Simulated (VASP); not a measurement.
# HfN (I-4m2) in VASP: further runs

HfN is run at these levels: PBE, LDA; tasks: single point.

Everything below comes from runs of VASP 6.6.1. Logs are shortened: lines on timing, memory, paths and dates and some standing lists are left out, and cuts for length are marked.

## Step 1: The cell of the first run

The structure is tetragonal, space group I-4m2 (No. 119). The conventional cell has a = 3.476 Å, b = 3.476 Å, c = 5.653 Å, α = 90.00°, β = 90.00°, γ = 90.00°. Hf (site symmetry -4m2) has 4 N at 2.24 Å within 3.0 Å. Within 3.0 Å of N (site symmetry -4m2) lie 4 Hf at 2.24 Å.

## Step 2: Single point, PBE (strain +0.1500 x Voigt [1, 0, 0, 0, 0, 0])

INCAR reads:

```
SYSTEM = HfN
PREC     = Accurate       ! precision mode
ENCUT    = 520            ! plane-wave cutoff, eV
EDIFF    = 1E-6           ! SCF threshold, eV
ISMEAR   = 0              ! smearing method
SIGMA    = 0.15           ! smearing width, eV
LREAL    = .FALSE.        ! projectors in reciprocal space
LASPH    = .TRUE.         ! aspherical terms in the spheres
NELM     = 80             ! most SCF steps
ALGO     = Fast           ! electronic algorithm
ISIF     = 2              ! what is computed and relaxed
LWAVE    = .FALSE.        ! write WAVECAR
LCHARG   = .TRUE.         ! write CHGCAR
GGA      = PE             ! functional
LELF     = .TRUE.         ! ELF
LVHAR    = .TRUE.       
NBANDS   = 14             ! bands
```

KPOINTS reads:

```
regular mesh
0
G
  22 22 22
  0 0 0
```

POSCAR reads:

```
HfN
1.0
    0.0000000000      2.4577269413      2.4577269413
    2.8263859825      0.0000000000      2.4577269413
    2.8263859825      2.4577269413      0.0000000000
Hf N
1 1
Direct
    0.0000000000      0.0000000000      0.0000000000
    0.7500000000      0.7500000000      0.7500000000
```

Potentials or basis: VASP PAW PBE potentials, release 64 (Hf_pv, N).

Launch:

```console
cat potpaw_PBE.64/Hf_pv/POTCAR potpaw_PBE.64/N/POTCAR > POTCAR
mpirun -np 1 vasp_std > vasp.out
```

OUTCAR:

```text
SYSTEM = HfN
   PREC = Accurate
   ENCUT = 520
   EDIFF = 1E-6
   ISMEAR = 0
   LREAL = .FALSE.
   LASPH = .TRUE.
   NELM = 80
   ISIF = 2
   GGA = PE

 ion  position               nearest neighbor table
   1  0.000  0.000  0.000-   2 2.24   2 2.24   2 2.24   2 2.24
   2  0.750  0.750  0.750-   1 2.24   1 2.24   1 2.24   1 2.24

  LATTYP: Found a body centered tetragonal cell.
 ALAT       =     3.4757507730
 C/A-ratio  =     1.6263455967

  Lattice vectors:

 A1 = (   2.8263859825,   0.0000000000,   2.4577269413)
 A2 = (   2.8263859825,   0.0000000000,  -2.4577269413)
 A3 = (  -2.8263859825,   2.4577269413,   0.0000000000)

Analysis of symmetry for initial positions (statically):
=====================================================================
 Subroutine PRICEL returns:
 Original cell was already a primitive cell.

 Routine SETGRP: Setting up the symmetry group for a
 body centered tetragonal supercell.

 Subroutine GETGRP returns: Found  8 space group operations
 (whereof  8 operations were pure point group operations)
 out of a pool of 16 trial point group operations.

The static configuration has the point symmetry D_2d.

Analysis of symmetry for dynamics (positions and initial velocities):
=====================================================================
 Subroutine PRICEL returns:
 Original cell was already a primitive cell.

 Routine SETGRP: Setting up the symmetry group for a
 body centered tetragonal supercell.

 Subroutine GETGRP returns: Found  8 space group operations
 (whereof  8 operations were pure point group operations)
 out of a pool of 16 trial point group operations.

The dynamic configuration has the point symmetry D_2d.

 Subroutine INISYM returns: Found  8 space group operations
 (whereof  8 operations are pure point group operations),
 and found     1 'primitive' translations

----------------------------------------------------------------------------------------

                                     Primitive cell

  volume of cell :      34.1451

  direct lattice vectors                    reciprocal lattice vectors
     0.000000000  2.457726941  2.457726941    -0.176904359  0.203440013  0.203440013
     2.826385983  0.000000000  2.457726941     0.176904359 -0.203440013  0.203440013
     2.826385983  2.457726941  0.000000000     0.176904359  0.203440013 -0.203440013

  length of vectors
     3.475750773  3.745514576  3.745514576     0.337743734  0.337743734  0.337743734

  position of ions in fractional coordinates (direct lattice)
     0.000000000  0.000000000  0.000000000
     0.750000000  0.750000000  0.750000000

  ion indices of the primitive-cell ions
   primitive index   ion index
                 1           1
                 2           2

----------------------------------------------------------------------------------------

 KPOINTS: regular mesh

Automatic generation of k-mesh.
 Grid dimensions read from file:
 generate k-points for:   22   22   22

 Generating k-lattice:

  Cartesian coordinates                     Fractional coordinates (reciprocal lattice)
    -0.008041107  0.009247273  0.009247273     0.045454545  0.000000000  0.000000000
     0.008041107 -0.009247273  0.009247273     0.000000000  0.045454545  0.000000000
     0.008041107  0.009247273 -0.009247273     0.000000000  0.000000000  0.045454545

  Length of vectors
     0.015351988  0.015351988  0.015351988

  Shift w.r.t. Gamma in fractional coordinates (k-lattice)
     0.000000000  0.000000000  0.000000000

 Subroutine IBZKPT returns following result:
 ===========================================

 Found    834 irreducible k-points:

 Following reciprocal coordinates:
            Coordinates               Weight
  0.000000  0.000000  0.000000      1.000000
  0.045455  0.000000  0.000000      8.000000
  0.090909  0.000000  0.000000      8.000000
  0.136364  0.000000  0.000000      8.000000
  0.181818  0.000000  0.000000      8.000000
  0.227273  0.000000  0.000000      8.000000
[... 16 lines left out ...]
  0.500000  0.045455  0.000000     16.000000
 -0.454545  0.045455 -0.000000     16.000000
 [... further k-points ...]
   k-points           NKPTS =    834   k-points in BZ     NKDIM =    834   number of bands    NBANDS=     14
   number of dos      NEDOS =    301   number of ions     NIONS =      2
   total plane-waves  NPLWV =  21952
   dimension x,y,z NGX =    28 NGY =   28 NGZ =   28
   dimension x,y,z NGXF=    56 NGYF=   56 NGZF=   56
   ions per type =               1   1
   NGX,Y,Z   is equivalent  to a cutoff of  13.39, 12.43, 12.43 a.u.
   NGXF,Y,Z  is equivalent  to a cutoff of  26.78, 24.86, 24.86 a.u.
 SYSTEM =  HfN
   PREC   = accura    normal or accurate (medium, high low for compatibility)
   ISTART =      0    job   : 0-new  1-cont  2-samecut
   ICHARG =      2    charge: 1-file 2-atom 10-const
   ISPIN  =      1    spin polarized calculation?
   LNONCOLLINEAR =      F non collinear calculations
   LSORBIT =      F    spin-orbit coupling
   LASPH  =      T    aspherical Exc in radial PAW
   ENCUT  =  520.0 eV  38.22 Ry    6.18 a.u.   6.46  6.96  6.96*2*pi/ulx,y,z
   NELM   =     80;   NELMIN=  2; NELMDL= -5     # of ELM steps
   EDIFF  = 0.1E-05   stopping-criterion for ELM
   LREAL  =      F    real-space projection
   EDIFFG = 0.1E-04   stopping-criterion for IOM
   NSW    =      0    number of steps for IOM
   IBRION =     -1    ionic relax: 0-MD 1-quasi-New 2-CG
   NFREE  =      0    steps in history (QN), initial steepest desc. (CG)
   ISIF   =      2    stress and relaxation
   ISYM   =      2    0-nonsym 1-usesym 2-fastsym
   POTIM  = 0.5000    time-step for ionic-motion
   TEBEG  =    0.0;   TEEND  =   0.0 temperature during run
   PSTRESS=    0.0 pullay stress
   NELECT =      15.0000    total number of electrons
   NUPDOWN=      -1.0000    fix difference up-down
   EMIN   =  10.00;   EMAX   =-10.00  energy-range for DOS
   EFERMI =   0.00;   METHOD = LEGACY
   ISMEAR =     0;   SIGMA  =   0.15  broadening in eV -4-tet -1-fermi 0-gaus
   EFERMI_NEDOS =   21; number of points for ismear=-14 and -15
   IALGO  =     68    algorithm
   IMIX   =      4    mixing-type and parameters
     AMIX     =   0.40;   BMIX     =  1.00
     AMIX_MAG =   1.60;   BMIX_MAG =  1.00
  volume/ion in A,a.u.               =      17.07       115.21
  Fermi-wavevector in a.u.,A,eV,Ry     =   1.244502  2.351768 21.072510  1.548786
  Thomas-Fermi vector in A             =   2.378766
   LORBIT       =      0    0 simple, 1 ext, 2 COOP (PROOUT), +10 PAW based schemes
   GGA     = PE    functional components
   LHFCALC =     F    Hartree Fock is set to
   AEXX    =    0.0000 exact exchange contribution
   IVDW    =     0    specifies the selected vdW correction
   LEPSILON=     F    determine dielectric tensor
   LRPA    =     F    only Hartree local field effects (RPA)
 non-spin polarized calculation
 RMM-DIIS sequential band-by-band and
 Gauss-broadening in eV      SIGMA  =   0.15
  energy-cutoff  :      520.00
  volume of cell :       34.15
 maximum number of plane-waves:       939
 NGX is ok and might be reduce to    28

 number of electron      15.0000003 magnetization

 Free energy of the ion-electron system (eV)
  ---------------------------------------------------
  ext. energy  EPLUGINS =         0.00000000
  ---------------------------------------------------
  free energy    TOTEN  =       -20.67040027 eV

  energy without entropy =      -20.66021227  energy(sigma->0) =      -20.66530627

 E-fermi :   4.7129     XC(G=0): -10.5683

 val. band max:        4.7126106675   @ k =  -0.3636   0.2273  -0.0000
 cond. band min:       4.7157887394   @ k =  -0.2727   0.2273   0.1818
 fundamental gap:      0.0031780719
 Fermi energy:         4.7129198949

 k-point     1 :       0.0000    0.0000    0.0000
  band No.  band energies     occupation
      1     -26.9449      2.00000
      2     -26.9449      2.00000
      3     -26.9070      2.00000
      4     -10.6835      2.00000
      5      -0.2519      2.00000
      6       0.1796      2.00000
      7       0.1796      2.00000
      8       3.5113      2.00000
      9       6.0266      0.00000
     10       7.2961      0.00000
     11       8.9795      0.00000
     12      10.8442      0.00000
     13      10.8442      0.00000
     14      16.2996      0.00000

 k-point     2 :       0.0455    0.0000    0.0000
  band No.  band energies     occupation
      1     -26.9497      2.00000
      2     -26.9451      2.00000
      3     -26.9087      2.00000
      4     -10.6656      2.00000
      5      -0.2625      2.00000
      6       0.1386      2.00000
      7       0.1939      2.00000
      8       3.6194      2.00000
      9       6.0230      0.00000
     10       7.2536      0.00000
     11       9.0020      0.00000
     12      10.8104      0.00000
     13      10.8610      0.00000
     14      16.2161      0.00000

 k-point     3 :       0.0909    0.0000    0.0000
  band No.  band energies     occupation
      1     -26.9644      2.00000
      2     -26.9459      2.00000
      3     -26.9130      2.00000
      4     -10.6134      2.00000
      5      -0.3159      2.00000
      6       0.0636      2.00000
      7       0.2354      2.00000
      8       3.9088      2.00000
      9       6.0247      0.00000
     10       7.1399      0.00000
     11       9.0486      0.00000
     12      10.7259      0.00000
     13      10.8936      0.00000
     14      15.6310      0.00000
[... 324 lines left out ...]
 k-point    23 :       0.5000    0.0455    0.0000
  band No.  band energies     occupation
      1     -27.2011      2.00000
      2     -26.9647      2.00000
      3     -26.9601      2.00000
      4      -9.8563      2.00000
      5      -0.6279      2.00000
      6       0.1112      2.00000
      7       0.7972      2.00000
      8       5.7278      0.00000
      9       6.8163      0.00000
     10       7.2824      0.00000
     11       8.1353      0.00000
     12       9.2804      0.00000
     13       9.6367      0.00000
     14      12.6120      0.00000

 k-point    24 :      -0.4545    0.0455   -0.0000
  band No.  band energies     occupation
      1     -27.1977      2.00000
      2     -26.9652      2.00000
      3     -26.9599      2.00000
      4      -9.8616      2.00000
      5      -0.6287      2.00000
      6       0.1120      2.00000
      7       0.7954      2.00000
      8       5.7300      0.00000
      9       6.8422      0.00000
     10       7.1005      0.00000
     11       8.2358      0.00000
     12       9.2765      0.00000
     13       9.7207      0.00000
     14      12.5848      0.00000

 [... further k-points ...]
[... 5 lines left out ...]
  --------------------------------------------------------------------------------------
  -------------------------------------------------------------------------------------
  Total       -7.5436729     -3.0336782     -3.0336782     -0.0000000      0.0000000      0.0000000
  in kB     -353.9685744   -142.3479992   -142.3479992     -0.0000000      0.0000000      0.0000000
  external PRESSURE =    -212.8881910 kB  Pullay stress =       0.0000000 kB

 VOLUME and BASIS-vectors are now :
 -----------------------------------------------------------------------------
  energy-cutoff  :      520.00
  volume of cell :       34.15
      direct lattice vectors                 reciprocal lattice vectors
     0.000000000  2.457726941  2.457726941    -0.176904359  0.203440013  0.203440013
     2.826385983  0.000000000  2.457726941     0.176904359 -0.203440013  0.203440013
     2.826385983  2.457726941  0.000000000     0.176904359  0.203440013 -0.203440013

 POSITION                                       TOTAL-FORCE (eV/Angst)
 -----------------------------------------------------------------------------------
      0.00000      0.00000      0.00000         0.000000      0.000000      0.000000
      4.23958      3.68659      3.68659        -0.000000      0.000000      0.000000
 -----------------------------------------------------------------------------------
    total drift:                               -0.000000      0.000000      0.000000

  FREE ENERGIE OF THE ION-ELECTRON SYSTEM (eV)
  ---------------------------------------------------
  free  energy   TOTEN  =       -20.6704002697 eV

  energy  without entropy=      -20.6602122730  energy(sigma->0) =      -20.66530627
```

Run time: 9.7 min. Hardware: 1 thread of Oxide Virtual Turin-like, shared host; peak memory 0.47 GiB.

What came out:

| Property | Result |
| --- | --- |
| Free energy | -20.6704 eV |
| Pressure | -21.3 GPa |
| Band gap on the k mesh | zero (an odd number of electrons rules out a gap without spin polarisation) |

Stress tensor (GPa, compression positive):
```
-35.40   0.00   0.00
  0.00 -14.23   0.00
  0.00   0.00 -14.23
```

Caveat: the cell differs from its parent crystal (strain +0.1500 x Voigt [1, 0, 0, 0, 0, 0]); the stress differs along the axes, from -35 to -14 GPa; spin-orbit coupling is left out, which moves the levels of the heavy elements; an odd number of electrons without spin polarisation forces a metal; a magnetic or distorted state may lie lower.

## Step 3: Single point, LDA

INCAR reads:

```
SYSTEM = HfN
  ALGO = Fast
  EDIFF = 1E-6
  ENCUT = 520
  ISIF = 2
  ISMEAR = 0
  LASPH = .True.
  LCHARG = .False.
  LREAL = .False.
  LWAVE = .False.
  NBANDS = 14
  NELM = 80
  PREC = Accurate
  SIGMA = 0.15
```

KPOINTS reads:

```
k-points
0
Gamma
  22 22 22
  0 0 0
```

POSCAR is that of step 2.

Potentials or basis: VASP PAW LDA potentials, release 64 (Hf_pv, N).

Launch:

```console
cat potpaw_LDA.64/Hf_pv/POTCAR potpaw_LDA.64/N/POTCAR > POTCAR
mpirun -np 1 vasp_std > vasp.out
```

OUTCAR:

```text
SYSTEM = HfN
   EDIFF = 1E-6
   ENCUT = 520
   ISIF = 2
   ISMEAR = 0
   LASPH = .True.
   LREAL = .False.
   NELM = 80
   PREC = Accurate

 ion  position               nearest neighbor table
   1  0.000  0.000  0.000-   2 2.24   2 2.24   2 2.24   2 2.24
   2  0.750  0.750  0.750-   1 2.24   1 2.24   1 2.24   1 2.24

  LATTYP: Found a body centered tetragonal cell.
 ALAT       =     3.4757507730
 C/A-ratio  =     1.6263455967

  Lattice vectors:

 A1 = (   2.8263859825,   0.0000000000,   2.4577269413)
 A2 = (   2.8263859825,   0.0000000000,  -2.4577269413)
[... 588 lines left out ...]
     11       7.9866      0.00000
     12       9.0106      0.00000
     13       9.4673      0.00000
     14      12.3438      0.00000

 [... further k-points ...]
[... 5 lines left out ...]
  --------------------------------------------------------------------------------------
  -------------------------------------------------------------------------------------
  Total       -9.1388399     -4.5955708     -4.5955708      0.0000000      0.0000000      0.0000000
  in kB     -428.8179175   -215.6360237   -215.6360237      0.0000000      0.0000000      0.0000000
  external PRESSURE =    -286.6966549 kB  Pullay stress =       0.0000000 kB

 VOLUME and BASIS-vectors are now :
 -----------------------------------------------------------------------------
  energy-cutoff  :      520.00
  volume of cell :       34.15
      direct lattice vectors                 reciprocal lattice vectors
     0.000000000  2.457726941  2.457726941    -0.176904359  0.203440013  0.203440013
     2.826385983  0.000000000  2.457726941     0.176904359 -0.203440013  0.203440013
     2.826385983  2.457726941  0.000000000     0.176904359  0.203440013 -0.203440013

 POSITION                                       TOTAL-FORCE (eV/Angst)
 -----------------------------------------------------------------------------------
      0.00000      0.00000      0.00000         0.000000      0.000000      0.000000
      4.23958      3.68659      3.68659        -0.000000     -0.000000     -0.000000
 -----------------------------------------------------------------------------------
    total drift:                               -0.000000      0.000000      0.000000

  FREE ENERGIE OF THE ION-ELECTRON SYSTEM (eV)
  ---------------------------------------------------
  free  energy   TOTEN  =       -22.2221854111 eV

  energy  without entropy=      -22.2116758313  energy(sigma->0) =      -22.21693062
```

OSZICAR:

```text
N       E                     dE             d eps       ncg     rms          rms(c)
DAV:   1     0.389875388135E+02    0.38988E+02   -0.76183E+03 23376   0.956E+02
DAV:   2    -0.233688034359E+02   -0.62356E+02   -0.58100E+02 31932   0.218E+02
DAV:   3    -0.259555751116E+02   -0.25868E+01   -0.25732E+01 27426   0.362E+01
DAV:   4    -0.259721545885E+02   -0.16579E-01   -0.16576E-01 27642   0.350E+00
DAV:   5    -0.259723571663E+02   -0.20258E-03   -0.20258E-03 27680   0.344E-01    0.414E+01
RMM:   6    -0.225804370533E+02    0.33919E+01   -0.80831E+00 23419   0.142E+01    0.294E+01
RMM:   7    -0.222692095317E+02    0.31123E+00   -0.84469E-01 23844   0.572E+00    0.214E+01
RMM:   8    -0.222632924016E+02    0.59171E-02   -0.47089E-01 24619   0.492E+00    0.705E+00
RMM:   9    -0.222233341132E+02    0.39958E-01   -0.11818E-01 25863   0.237E+00    0.363E+00
RMM:  10    -0.222244384390E+02   -0.11043E-02   -0.13676E-02 29093   0.700E-01    0.741E-01
RMM:  11    -0.222221513835E+02    0.22871E-02   -0.41288E-03 26051   0.378E-01    0.157E-01
RMM:  12    -0.222221903807E+02   -0.38997E-04   -0.36487E-04 30527   0.126E-01    0.155E-01
RMM:  13    -0.222221853600E+02    0.50207E-05   -0.32589E-05 30574   0.354E-02    0.275E-02
RMM:  14    -0.222221854111E+02   -0.51153E-07   -0.72834E-06 28724   0.125E-02
   1 F= -.22222185E+02 E0= -.22216931E+02  d E =-.105096E-01
```

Wall time 6.3 min (1 thread of Oxide Virtual Turin-like, shared host); peak memory 0.45 GiB.

What came out:

```
Free energy            : -22.2222 eV
Pressure               : -28.7 GPa
Band gap on the k mesh : zero (an odd number of electrons rules out a gap without spin polarisation)
```

Caveat: the stress differs along the axes, from -43 to -22 GPa; spin-orbit coupling is left out, which moves the levels of the heavy elements; an odd number of electrons without spin polarisation forces a metal; a magnetic or distorted state may lie lower.
